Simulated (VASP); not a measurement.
# TiCo (P4/mmm) in VASP: further runs, part 2 of 2

VASP 6.6.1. The steps go on from the part before.

**3. Single point, PBE, collinear spin, ferromagnetic start (strain +0.0100 x Voigt [0, 0, 1, 0, 0, 0])**

File INCAR:

```
SYSTEM = TiCo
PREC = Accurate
ENCUT = 520
EDIFF = 1E-6
ISMEAR = 0
SIGMA = 0.15
LREAL = .FALSE.
LASPH = .TRUE.
NELM = 150
ALGO = Normal
ISIF = 2
LWAVE = .FALSE.
LCHARG = .FALSE.
ISPIN = 2
MAGMOM = 0 0.6
LORBIT = 11
LMAXMIX = 4
GGA = PE
NBANDS = 22
```

File KPOINTS:

```
regular mesh
0
G
  16 16 16
  0 0 0
```

File POSCAR:

```
TiCo
1.0
    2.9861109900      0.0000000000      0.0000000000
    0.0000000000      2.9861109900      0.0000000000
    0.0000000000      0.0000000000      3.0159720999
Ti Co
1 1
Direct
    0.0000000000      0.0000000000      0.0000000000
    0.5000000000      0.5000000000      0.5000000000
```

Potentials or basis: VASP PAW PBE potentials, release 64 (Ti_sv, Co).

Command:

```sh
> cat potpaw_PBE.64/Ti_sv/POTCAR potpaw_PBE.64/Co/POTCAR > POTCAR
> mpirun -np 1 vasp_std > vasp.out
```

OUTCAR:

```text
SYSTEM = TiCo
   PREC = Accurate
   ENCUT = 520
   EDIFF = 1E-6
   ISMEAR = 0
   LREAL = .FALSE.
   LASPH = .TRUE.
   NELM = 150
   ISIF = 2
   ISPIN = 2
   LORBIT = 11
   GGA = PE

 ion  position               nearest neighbor table
   1  0.000  0.000  0.000-   2 2.59   2 2.59   2 2.59   2 2.59   2 2.59   2 2.59   2 2.59   2 2.59

   2  0.500  0.500  0.500-   1 2.59   1 2.59   1 2.59   1 2.59   1 2.59   1 2.59   1 2.59   1 2.59

  LATTYP: Found a simple tetragonal cell.
 ALAT       =     2.9861109900
 C/A-ratio  =     1.0100000000

  Lattice vectors:

 A1 = (   2.9861109900,   0.0000000000,   0.0000000000)
 A2 = (   0.0000000000,   2.9861109900,   0.0000000000)
 A3 = (   0.0000000000,   0.0000000000,   3.0159720999)

Analysis of symmetry for initial positions (statically):
=====================================================================
 Subroutine PRICEL returns:
 Original cell was already a primitive cell.

 Routine SETGRP: Setting up the symmetry group for a
 simple tetragonal supercell.

 Subroutine GETGRP returns: Found 16 space group operations
 (whereof 16 operations were pure point group operations)
 out of a pool of 16 trial point group operations.

The static configuration has the point symmetry D_4h.

Analysis of symmetry for dynamics (positions and initial velocities):
=====================================================================
 Subroutine PRICEL returns:
 Original cell was already a primitive cell.

 Routine SETGRP: Setting up the symmetry group for a
 simple tetragonal supercell.

 Subroutine GETGRP returns: Found 16 space group operations
 (whereof 16 operations were pure point group operations)
 out of a pool of 16 trial point group operations.

The dynamic configuration has the point symmetry D_4h.

Analysis of structural, dynamic, and magnetic symmetry:
=====================================================================
 Subroutine PRICEL returns:
 Original cell was already a primitive cell.

 Routine SETGRP: Setting up the symmetry group for a
 simple tetragonal supercell.

 Subroutine GETGRP returns: Found 16 space group operations
 (whereof 16 operations were pure point group operations)
 out of a pool of 16 trial point group operations.

The overall configuration has the point symmetry D_4h.

 Subroutine INISYM returns: Found 16 space group operations
 (whereof 16 operations are pure point group operations),
 and found     1 'primitive' translations

----------------------------------------------------------------------------------------

                                     Primitive cell

  volume of cell :      26.8930

  direct lattice vectors                    reciprocal lattice vectors
     2.986110990  0.000000000  0.000000000     0.334883735  0.000000000  0.000000000
     0.000000000  2.986110990  0.000000000     0.000000000  0.334883735  0.000000000
     0.000000000  0.000000000  3.015972100     0.000000000  0.000000000  0.331568054

  length of vectors
     2.986110990  2.986110990  3.015972100     0.334883735  0.334883735  0.331568054

  position of ions in fractional coordinates (direct lattice)
     0.000000000  0.000000000  0.000000000
     0.500000000  0.500000000  0.500000000

[... 68 lines left out ...]
   ISTART =      0    job   : 0-new  1-cont  2-samecut
   ICHARG =      2    charge: 1-file 2-atom 10-const
   ISPIN  =      2    spin polarized calculation?
   LNONCOLLINEAR =      F non collinear calculations
   LSORBIT =      F    spin-orbit coupling
   LASPH  =      T    aspherical Exc in radial PAW
   ENCUT  =  520.0 eV  38.22 Ry    6.18 a.u.   5.55  5.55  5.61*2*pi/ulx,y,z
   NELM   =    150;   NELMIN=  2; NELMDL= -5     # of ELM steps
   EDIFF  = 0.1E-05   stopping-criterion for ELM
   LREAL  =      F    real-space projection
   EDIFFG = 0.1E-04   stopping-criterion for IOM
   NSW    =      0    number of steps for IOM
   IBRION =     -1    ionic relax: 0-MD 1-quasi-New 2-CG
   NFREE  =      0    steps in history (QN), initial steepest desc. (CG)
   ISIF   =      2    stress and relaxation
   ISYM   =      2    0-nonsym 1-usesym 2-fastsym
   POTIM  = 0.5000    time-step for ionic-motion
   TEBEG  =    0.0;   TEEND  =   0.0 temperature during run
   PSTRESS=    0.0 pullay stress
   NELECT =      21.0000    total number of electrons
   NUPDOWN=      -1.0000    fix difference up-down
   EMIN   =  10.00;   EMAX   =-10.00  energy-range for DOS
   EFERMI =   0.00;   METHOD = LEGACY
   ISMEAR =     0;   SIGMA  =   0.15  broadening in eV -4-tet -1-fermi 0-gaus
   EFERMI_NEDOS =   21; number of points for ismear=-14 and -15
   IALGO  =     38    algorithm
   IMIX   =      4    mixing-type and parameters
     AMIX     =   0.40;   BMIX     =  1.00
     AMIX_MAG =   1.60;   BMIX_MAG =  1.00
  volume/ion in A,a.u.               =      13.45        90.74
  Fermi-wavevector in a.u.,A,eV,Ry     =   1.507538  2.848833 30.921553  2.272670
  Thomas-Fermi vector in A             =   2.618111
   LORBIT       =     11    0 simple, 1 ext, 2 COOP (PROOUT), +10 PAW based schemes
   GGA     = PE    functional components
   LHFCALC =     F    Hartree Fock is set to
   AEXX    =    0.0000 exact exchange contribution
   IVDW    =     0    specifies the selected vdW correction
   LEPSILON=     F    determine dielectric tensor
   LRPA    =     F    only Hartree local field effects (RPA)
 spin polarized calculation
 Gauss-broadening in eV      SIGMA  =   0.15
  energy-cutoff  :      520.00
  volume of cell :       26.89
 maximum number of plane-waves:       743
 NGX is ok and might be reduce to    24

 number of electron      20.9999986 magnetization       0.8634764

 Free energy of the ion-electron system (eV)
  ---------------------------------------------------
  ext. energy  EPLUGINS =         0.00000000
  ---------------------------------------------------
  free energy    TOTEN  =       -15.68245245 eV

  energy without entropy =      -15.66365361  energy(sigma->0) =      -15.67305303

 E-fermi :   9.7894     XC(G=0): -12.5221

 val. band max:        9.7888318315   @ k =   0.1250   0.1250   0.4375
 cond. band min:       9.7895469711   @ k =   0.3750   0.1875   0.3750
 fundamental gap:      0.0007151396
 Fermi energy:         9.7894279848

 spin component 1

 k-point     1 :       0.0000    0.0000    0.0000
  band No.  band energies     occupation
      1     -47.3668      1.00000
      2     -23.4702      1.00000
      3     -23.4574      1.00000
      4     -23.4574      1.00000
      5       2.1587      1.00000
      6       5.6572      1.00000
[... 589 lines left out ...]
     21      26.2116      0.00000
     22      27.8260      0.00000

 [... further k-points ...]

 spin component 2

 k-point     1 :       0.0000    0.0000    0.0000
  band No.  band energies     occupation
      1     -47.3871      1.00000
      2     -23.4932      1.00000
      3     -23.4778      1.00000
      4     -23.4778      1.00000
      5       2.1449      1.00000
      6       6.3342      1.00000
[... 589 lines left out ...]
     21      26.2347      0.00000
     22      27.7291      0.00000

 [... further k-points ...]

------------------------ aborting loop because EDIFF is reached ----------------------------------------

  FORCE on cell =-STRESS in cart. coord.  units (eV):
  Direction    XX          YY          ZZ          XY          YZ          ZX
  --------------------------------------------------------------------------------------
  -------------------------------------------------------------------------------------
  Total       -0.2965813     -0.2965813     -0.5234677      0.0000000      0.0000000      0.0000000
  in kB      -17.6691282    -17.6691282    -31.1861129      0.0000000      0.0000000      0.0000000
  external PRESSURE =     -22.1747897 kB  Pullay stress =       0.0000000 kB

 VOLUME and BASIS-vectors are now :
 -----------------------------------------------------------------------------
  energy-cutoff  :      520.00
  volume of cell :       26.89
      direct lattice vectors                 reciprocal lattice vectors
     2.986110990  0.000000000  0.000000000     0.334883735  0.000000000  0.000000000
     0.000000000  2.986110990  0.000000000     0.000000000  0.334883735  0.000000000
     0.000000000  0.000000000  3.015972100     0.000000000  0.000000000  0.331568054

 POSITION                                       TOTAL-FORCE (eV/Angst)
 -----------------------------------------------------------------------------------
      0.00000      0.00000      0.00000         0.000000      0.000000      0.000000
      1.49306      1.49306      1.50799         0.000000      0.000000      0.000000
 -----------------------------------------------------------------------------------
    total drift:                                0.000000      0.000000     -0.000000

  FREE ENERGIE OF THE ION-ELECTRON SYSTEM (eV)
  ---------------------------------------------------
  free  energy   TOTEN  =       -15.6824524509 eV

  energy  without entropy=      -15.6636536119  energy(sigma->0) =      -15.67305303

 total charge

# of ion       s       p       d       tot
------------------------------------------
    1        2.245   6.177   1.849  10.271
    2        0.522   0.455   7.295   8.271
--------------------------------------------------
tot          2.767   6.632   9.143  18.542

 magnetization (x)

# of ion       s       p       d       tot
------------------------------------------
    1       -0.003  -0.013  -0.025  -0.041
    2        0.028  -0.006   0.935   0.958
--------------------------------------------------
tot          0.026  -0.019   0.910   0.917
```

stdout:

```text
POSCAR found type information on POSCAR TiCo
 POSCAR found :  2 types and       2 ions
 scaLAPACK will be used
 LDA part: xc-table for (Slater+PW92), standard interpolation
 POSCAR, INCAR and KPOINTS ok, starting setup
 FFT: planning ... GRIDC
 FFT: planning ... GRID_SOFT
 FFT: planning ... GRID
 WAVECAR not read
 entering main loop
```

It took 6.2 min on 1 thread of Intel Xeon 6975P-C (Granite Rapids), shared host; peak memory 0.44 GiB.

What came out:

| Property | Result |
| --- | --- |
| Free energy | -15.6825 eV |
| Pressure | -2.2 GPa |
| Net moment | 0.86 μB per cell |
| Site moments | Ti -0.04; Co +0.96 μB |
| Valence electrons inside the program's atomic spheres | Ti 10.27; Co 8.27 |

Caveat: the cell differs from its parent crystal (strain +0.0100 x Voigt [0, 0, 1, 0, 0, 0]).
